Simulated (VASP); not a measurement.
# Si (Imma) in VASP: relaxation of cell and atoms with PBE

Aim: the relaxation of cell and atoms of Si with PBE.

All numbers are computed with VASP 6.6.1; they aren't measurements. Logs are shortened: lines on timing, memory, paths and dates and some standing lists are left out, and cuts for length are marked.

## Step 1: The cell of the first run

Symmetry: Imma, No. 74, orthorhombic system. The conventional cell has a = 3.898 Å, b = 7.523 Å, c = 6.540 Å, α = 90.00°, β = 90.00°, γ = 90.00°. Si (site symmetry m) has 4 Si at 2.34 to 2.41 Å within 3.1 Å.

The cell was generated, and may not be a known phase.

## Step 2: Relaxation of cell and atoms, PBE

Input file INCAR:

```
SYSTEM = Si
PREC = Accurate
ENCUT = 600
EDIFF = 1E-6
ISMEAR = 0
SIGMA = 0.1
LREAL = .False.
LASPH = .True.
NELM = 60
ALGO = Fast
ISIF = 3
LWAVE = .False.
LCHARG = .False.
GGA = PE
IBRION = 2
NSW = 100
EDIFFG = -0.01
```

Input file KPOINTS:

```
regular mesh
0
Gamma
  14 14 14
  0 0 0
```

Input file POSCAR:

```
Si
1.0
   -1.9489385963      3.7614658035      3.2700929977
    1.9489385963     -3.7614658035      3.2700929977
    1.9489385963      3.7614658035     -3.2700929977
Si
4
Direct
    0.9431518634      0.3534961828      0.5896556806
    0.7361594978      0.6465038172      0.0896556806
    0.0568481366      0.6465038172      0.4103443194
    0.2638405022      0.3534961828      0.9103443194
```

Potentials or basis: VASP PAW PBE potentials, release 64 (Si).

Command:

```
$ cat potpaw_PBE.64/Si/POTCAR > POTCAR
$ mpirun -np 1 vasp_std > vasp.out
```

OUTCAR:

```text
SYSTEM = Si
   PREC = Accurate
   ENCUT = 600
   EDIFF = 1E-6
   ISMEAR = 0
   LREAL = .False.
   LASPH = .True.
   NELM = 60
   ISIF = 3
   GGA = PE
   IBRION = 2
   NSW = 100
   EDIFFG = -0.01

 ion  position               nearest neighbor table
   1  0.943  0.353  0.590-   3 2.34   2 2.37   2 2.37   4 2.41
   2  0.736  0.647  0.090-   4 2.34   1 2.37   1 2.37   3 2.41
   3  0.057  0.647  0.410-   1 2.34   4 2.37   4 2.37   2 2.41
   4  0.264  0.353  0.910-   2 2.34   3 2.37   3 2.37   1 2.41

  LATTYP: Found a body centered orthorhombic cell.
 ALAT       =     3.8978771926
 B/A-ratio  =     1.6778840564
 C/A-ratio  =     1.9300073438

  Lattice vectors:

 A1 = (   1.9489385963,  -3.7614658035,  -3.2700929977)
 A2 = (  -1.9489385963,  -3.7614658035,   3.2700929977)
 A3 = (  -1.9489385963,   3.7614658035,  -3.2700929977)

Analysis of symmetry for initial positions (statically):
=====================================================================
 Subroutine PRICEL returns:
 Original cell was already a primitive cell.

 Routine SETGRP: Setting up the symmetry group for a
 body centered orthorhombic supercell.

 Subroutine GETGRP returns: Found  8 space group operations
 (whereof  4 operations were pure point group operations)
 out of a pool of  8 trial point group operations.

The static configuration has the point symmetry C_2h.
 The point group associated with its full space group is D_2h.

Analysis of symmetry for dynamics (positions and initial velocities):
=====================================================================
 Subroutine PRICEL returns:
 Original cell was already a primitive cell.

 Routine SETGRP: Setting up the symmetry group for a
 body centered orthorhombic supercell.

 Subroutine GETGRP returns: Found  8 space group operations
 (whereof  4 operations were pure point group operations)
 out of a pool of  8 trial point group operations.

The dynamic configuration has the point symmetry C_2h.
 The point group associated with its full space group is D_2h.

 Subroutine INISYM returns: Found  8 space group operations
 (whereof  4 operations are pure point group operations),
 and found     1 'primitive' translations

----------------------------------------------------------------------------------------

                                     Primitive cell

[... 114 lines left out ...]
     AMIX_MAG =   1.60;   BMIX_MAG =  1.00
  volume/ion in A,a.u.               =      23.97       161.78
  Fermi-wavevector in a.u.,A,eV,Ry     =   0.901273  1.703159 11.051918  0.812293
  Thomas-Fermi vector in A             =   2.024334
   LORBIT       =      0    0 simple, 1 ext, 2 COOP (PROOUT), +10 PAW based schemes
   GGA     = PE    functional components
   LHFCALC =     F    Hartree Fock is set to
   AEXX    =    0.0000 exact exchange contribution
   IVDW    =     0    specifies the selected vdW correction
   LEPSILON=     F    determine dielectric tensor
   LRPA    =     F    only Hartree local field effects (RPA)
 conjugate gradient relaxation of ions
 non-spin polarized calculation
 RMM-DIIS sequential band-by-band and
 Gauss-broadening in eV      SIGMA  =   0.10
  energy-cutoff  :      600.00
  volume of cell :       95.89
 maximum number of plane-waves:      3222
 NGX is ok and might be reduce to    48

--------------------------------------- Ionic step        1  -------------------------------------------

 number of electron      16.0000000 magnetization

 Free energy of the ion-electron system (eV)
  ---------------------------------------------------
  ext. energy  EPLUGINS =         0.00000000
  ---------------------------------------------------
  free energy    TOTEN  =       -20.89086283 eV

  energy without entropy =      -20.89043935  energy(sigma->0) =      -20.89065109

------------------------ aborting loop because EDIFF is reached ----------------------------------------

  FORCE on cell =-STRESS in cart. coord.  units (eV):
  Direction    XX          YY          ZZ          XY          YZ          ZX
  --------------------------------------------------------------------------------------
  -------------------------------------------------------------------------------------
  Total       -0.1428136      0.0068557     -0.0326022      0.0000000      0.0000000      0.0000000
  in kB       -2.3861884      0.1145481     -0.5447316      0.0000000      0.0000000      0.0000000
  external PRESSURE =      -0.9387906 kB  Pullay stress =       0.0000000 kB
[... 101 lines left out ...]
--------------------------------------- Ionic step        4  -------------------------------------------

 number of electron      16.0000000 magnetization

 Free energy of the ion-electron system (eV)
  ---------------------------------------------------
  ext. energy  EPLUGINS =         0.00000000
  ---------------------------------------------------
  free energy    TOTEN  =       -20.89102267 eV

  energy without entropy =      -20.89060458  energy(sigma->0) =      -20.89081363

 E-fermi :   4.4971     XC(G=0):  -8.4148

 val. band max:        4.4777949176   @ k =   0.5000  -0.4286   0.4286
 cond. band min:       4.5256105720   @ k =   0.5000   0.5000   0.5000
 fundamental gap:      0.0478156544
 Fermi energy:         4.4971043121

 k-point     1 :       0.0000    0.0000    0.0000
  band No.  band energies     occupation
      1      -7.5395      2.00000
      2      -2.9474      2.00000
      3      -2.0195      2.00000
      4      -0.1988      2.00000
      5      -0.1783      2.00000
      6       2.2440      2.00000
      7       3.0494      2.00000
      8       3.6963      2.00000
      9       5.1471      0.00000
     10       5.3848      0.00000
     11       6.6522      0.00000
     12       6.8517      0.00000
[... 331 lines left out ...]
 k-point    24 :       0.0714    0.1429    0.0000
  band No.  band energies     occupation
      1      -7.2545      2.00000
      2      -3.5411      2.00000
      3      -1.3001      2.00000
      4      -1.1302      2.00000
      5       0.4870      2.00000
      6       1.7382      2.00000
      7       2.3930      2.00000
      8       3.0682      2.00000
      9       5.6552      0.00000
     10       6.2850      0.00000
     11       6.7750      0.00000
     12       7.7346      0.00000

 [... further k-points ...]

------------------------ aborting loop because EDIFF is reached ----------------------------------------

  FORCE on cell =-STRESS in cart. coord.  units (eV):
  Direction    XX          YY          ZZ          XY          YZ          ZX
  --------------------------------------------------------------------------------------
  -------------------------------------------------------------------------------------
  Total       -0.0056643      0.0117703      0.0159032      0.0000000      0.0000000      0.0000000
  in kB       -0.0948038      0.1969995      0.2661716      0.0000000      0.0000000      0.0000000
  external PRESSURE =       0.1227891 kB  Pullay stress =       0.0000000 kB
[... 19 lines left out ...]
  FREE ENERGIE OF THE ION-ELECTRON SYSTEM (eV)
  ---------------------------------------------------
  free  energy   TOTEN  =       -20.8910226715 eV

  energy  without entropy=      -20.8906045845  energy(sigma->0) =      -20.89081363

 reached required accuracy - stopping structural energy minimisation
```

CONTCAR:

```text
Si
   1.00000000000000
    -1.9452532367298383    3.7619903963615950    3.2702343270781631
     1.9452532367298383   -3.7619903963615950    3.2702343270781631
     1.9452532367298383    3.7619903963615950   -3.2702343270781631
  Si
     4
Direct
     0.9432851457592042    0.3536520986071172    0.5896330471520941
     0.7359809485449769    0.6463479013928827    0.0896330471520941
     0.0567148542407958    0.6463479013928827    0.4103669528479059
     0.2640190514550231    0.3536520986071172    0.9103669528479059

  0.00000000E+00  0.00000000E+00  0.00000000E+00
  0.00000000E+00  0.00000000E+00  0.00000000E+00
  0.00000000E+00  0.00000000E+00  0.00000000E+00
  0.00000000E+00  0.00000000E+00  0.00000000E+00
```

Run time: 34 min. Hardware: 1 thread of Oxide Virtual Turin-like, shared host; peak memory 0.64 GiB.

Results:

```yaml
Free_energy: -20.8910 eV
Relaxed_volume: 23.93 Å³/atom
Relaxed_cell: a = 5.351 Å, b = 5.351 Å, c = 5.351 Å, α = 137.36°, β = 90.65°, γ = 104.65°
Space_group_after_relaxing_to_0.1_Å: Imma (No. 74)
Energy_gained_by_relaxing: 0.0 meV/atom
Ionic_steps: 4
Pressure_after_relaxing: 0.0 GPa
Largest_force_after_relaxing: 0.006 eV/Å
Band_gap_on_the_k_mesh: zero (filled and empty bands touch)
```

Forces in eV/Å, atoms in the order of the input:
```
Si   0.000  0.006  0.000
Si   0.000  0.006  0.000
Si   0.000 -0.006  0.000
Si   0.000 -0.006  0.000
```

Step by step:
```tsv
step	energy change (eV)	largest force (eV/Å)	pressure (GPa)	volume (Å³)
1	0.0000	0.0102	-0.09	95.89
2	-0.0001	0.0152	0.04	95.70
3	-0.0001	0.0144	0.02	95.72
4	-0.0002	0.0060	0.01	95.73
```

Final structure:
```
Si
1.0
    -1.94525    3.76199    3.27023
     1.94525   -3.76199    3.27023
     1.94525    3.76199   -3.27023
Si
4
Cartesian
  0.0000 4.4364 2.3130
  0.0000 0.6744 4.2274
  1.9453 -0.6744 0.9572
  1.9453 3.0876 -0.9572
```

Caveat: semilocal functionals underestimate gaps, and a narrow one can read as zero.

The gap in the log of VASP goes by the Fermi energy; the results here count the filled bands.